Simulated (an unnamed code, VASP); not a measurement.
# KGe3: VASP beside the unnamed code

File INCAR:

```
ALGO = Normal
EDIFF = 1E-7
EDIFFG = -0.04
ENCUT = 600
GGA = PE
IBRION = 2
ISIF = 3
ISMEAR = 0
LASPH = True
LCHARG = False
LREAL = False
LWAVE = False
NELM = 60
NSW = 90
PREC = Accurate
SIGMA = 0.1
```

Contents of KPOINTS:

```
k-points
0
Gamma
  6 6 6
```

POSCAR

```
KGe3
1.0
   -1.9380230800      1.9380230800      4.7959731600
    1.9380230800     -1.9380230800      4.7959731600
    1.9380230800      1.9380230800     -4.7959731600
K Ge
1 3
Direct
    0.0000000000      0.0000000000      0.0000000000
    0.3798992300      0.3798992300      0.0000000000
    0.7500000000      0.2500000000      0.5000000000
    0.6201007700      0.6201007700      0.0000000000
```

Input for the unnamed code:

```yaml
crystal:
  lattice:
    - [-1.93802308, 1.93802308, 4.79597316]
    - [1.93802308, -1.93802308, 4.79597316]
    - [1.93802308, 1.93802308, -4.79597316]
  atoms:
    - { symbol: K, position: [0.0, 0.0, 0.0] }
    - { symbol: Ge, position: [0.37989923, 0.37989923, 0.0] }
    - { symbol: Ge, position: [0.75, 0.25, 0.5] }
    - { symbol: Ge, position: [0.62010077, 0.62010077, 0.0] }
basis:
  ecutwfc: 420
kpoints:
  mp_grid: { grid: [6, 6, 6] }
hamiltonian:
  xc: pbe
scf:
  occupations: { method: gaussian, width: 0.1 }
  lower_state_search: "off"
output:
  forces: true
  stress: true
  eigenvalues: true
relax:
  adjacent_minimum: "off"
  f_tol: 0.04
  max_steps: 70
  cell: { stress_tol: 0.4 }
```

Alike in both runs: task relaxation of cell and atoms; functional PBE; k mesh 6 × 6 × 6; occupations gaussian, width 0.1 eV; no spin polarisation.

```csv
,VASP,unnamed code
version,VASP 6.6.1,unnamed code
potentials or method,"VASP PAW PBE potentials, release 64 (K_sv, Ge_d), cutoff 600 eV","scalar-relativistic, plane waves, PAW"
valence electrons in the cell,51,51
```

|  | VASP | unnamed code | unnamed code less VASP |
| --- | --- | --- | --- |
| gap on the k mesh at the Fermi level, each at its own relaxed structure (eV) | none | none | - |
| relaxed volume (Å³/atom) | 26.59 | 26.64 | +0.047 |
| relaxed length of the cell vector where the two differ most in proportion (Å) | 6.278 | 6.277 | -0.0007 |

A gap of «none» marks a metal or a gap that the smearing closes.

The k mesh is coarse, so the values compare programs but aren't converged. Noted on VASP's run: the volume moved by over 15 %.

Run times:

|  | VASP | unnamed code |
| --- | --- | --- |
| wall time | not given | 84 s |
| run on | 1 core | 1 thread |
| processor | Intel Xeon Platinum 8488C (Sapphire Rapids) | Arm Neoverse V1 |
| launch command | `mpirun -np 1 vasp_std > vasp.out` | `dft run input.yaml --threads 1 --pin off --max-ram 2560MiB --backend cpu --events-out ev --progress --plain --runs-dir out` |

Each run was timed once on a shared host, so it is rough. The unnamed code's time covers its whole relaxation, of 9 steps. The unnamed code was a development build. These times show the scale of the cost.
